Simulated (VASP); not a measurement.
Write the native input for VASP 6.6.1 that does the following.

* Task: single point
* Functional: PBE
* Potentials or basis: VASP PAW PBE potentials, release 64 (Sr_sv)
* Cutoff: 520 eV
* k mesh: 8 × 8 × 1
* Occupations: gaussian, width 0.02 eV
* Spin: no spin polarisation
* Dipole correction: yes
* Further INCAR settings: ALGO = Normal; EDIFF = 1e-06; NBANDS = 17

The structure of Sr lies in POSCAR:

```
Sr
1.0
    4.2051524774      0.0000000000      0.0000000000
    0.0000000000      4.2051524774      0.0000000000
    0.0000000000      0.0000000000     29.8846998400
Sr
2
Direct
    0.5000000000      0.0000000000      0.2526164548
    0.0000000000      0.5000000000      0.3496984454
```

These files were run (other wordings do the same):

INCAR

```
  ALGO = Normal
  DIPOL = 0.5 0.5 0.301
  EDIFF = 1E-6
  ENCUT = 520
  GGA = PE
  IDIPOL = 3
  ISIF = 2
  ISMEAR = 0
  LASPH = True
  LCHARG = False
  LDIPOL = True
  LREAL = False
  LWAVE = False
  NBANDS = 17
  NELM = 80
  PREC = Accurate
  SIGMA = 0.02
```

KPOINTS

```
k-points
0
Gamma
  8 8 1
```

Potentials or basis: VASP PAW PBE potentials, release 64 (Sr_sv).

Launch:

```console
$ cat potpaw_PBE.64/Sr_sv/POTCAR > POTCAR
$ mpirun -np 1 vasp_std > vasp.out
```

Results of the run:

```yaml
Largest_force: 0.068 eV/Å
Band_gap_on_the_k_mesh: 0.05 eV, indirect (least direct gap 0.09 eV)
```

It took 3 min on 1 thread of Oxide Virtual Turin-like Processor, with other jobs on the host, peak memory 0.51 GiB.
